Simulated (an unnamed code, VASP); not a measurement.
**Two plane-wave programs on TaTe**

The input INCAR:

```
SYSTEM = TaTe
PREC = Accurate
ENCUT = 500
EDIFF = 1E-7
ISMEAR = -1
SIGMA = 0.05
LREAL = .False.
LASPH = .True.
NELM = 120
ALGO = Normal
ISIF = 3
LWAVE = .False.
LCHARG = .False.
GGA = PS
IVDW = 13
IBRION = 2
NSW = 60
EDIFFG = -0.01
GGA_COMPAT = .False.
NELMIN = 4
```

The input KPOINTS:

```
regular mesh
0
Gamma
  7 7 7
  0 0 0
```

File POSCAR:

```
TaTe
1.0
    3.6169455900      0.0000000000      0.0000000000
    0.0000000000      3.6169455900      0.0000000000
    0.0000000000      0.0000000000      3.6169455900
Ta Te
1 1
Direct
    0.0000000000      0.0000000000      0.0000000000
    0.5000000000      0.5000000000      0.5000000000
```

File input.yaml:

```yaml
crystal:
  lattice:
    - [3.61694559, 0.0, 0.0]
    - [0.0, 3.61694559, 0.0]
    - [0.0, 0.0, 3.61694559]
  atoms:
    - { symbol: Ta, position: [0.0, 0.0, 0.0] }
    - { symbol: Te, position: [0.5, 0.5, 0.5] }
hamiltonian:
  xc: pbesol
  pseudopotentials: { kind: paw }
  dispersion: d4
kpoints:
  mp_grid: { grid: [7, 7, 7] }
scf:
  occupations: { method: fermi_dirac, width: 0.05 }
output:
  forces: true
  stress: true
  eigenvalues: true
relax:
  f_tol: 0.01
  max_steps: 40
  cell: { stress_tol: 0.05 }
```

Alike in both runs: task relaxation of cell and atoms; functional PBEsol; dispersion D4; k mesh 7 × 7 × 7; occupations fermi-dirac, width 0.05 eV; no spin polarisation.

|  | VASP | unnamed code |
| --- | --- | --- |
| version | VASP 6.6.1 | unnamed code |
| potentials or method | VASP PAW PBE potentials, release 64 (Ta_pv, Te) | unnamed-code PAW |
| plane-wave cutoff (eV) | 500 | 420 |
| valence electrons in the cell | 17 | 29 |

```tsv
	VASP	unnamed code	unnamed code less VASP
gap on the k mesh at the Fermi level, each at its own relaxed structure (eV)	none	none	-
relaxed volume (Å³/atom)	19.00	18.97	-0.028
relaxed cell length with the largest relative difference (Å)	3.362	3.360	-0.0017
```

VASP's potentials were made for PBE, not for PBEsol. A gap of «none» marks a metal or a gap that the smearing closes. VASP's potentials hold 17 valence electrons a cell and the unnamed code's 29, so a difference there can come from the potentials and not from the codes.

Spin-orbit coupling is off throughout. Noted on VASP's run: the volume moved by over 15 %. Noted on the unnamed code's run: the volume moved by over 15 %; the plane-wave basis is chosen anew once the cell has moved, so the energies of steps on either side of that aren't comparable.

How long it took:

|  | VASP | unnamed code |
| --- | --- | --- |
| wall time | not given | 7.2 s |
| run on | 1 core | 2 threads |
| processor | AMD EPYC 9R14 (Zen 4) | Intel Xeon at 2.7 GHz |
| launch command | `mpirun -np 1 vasp_std > vasp.out` | `dft run input.yaml --threads 2 --pin off --max-ram 5632MiB --backend cpu --events-out ev --progress --plain --runs-dir out` |

Each time is that of a single run on a shared host, so it is rough. The unnamed code's time covers its whole relaxation, of 6 steps. The unnamed code was a development build. These times show the scale of the cost.
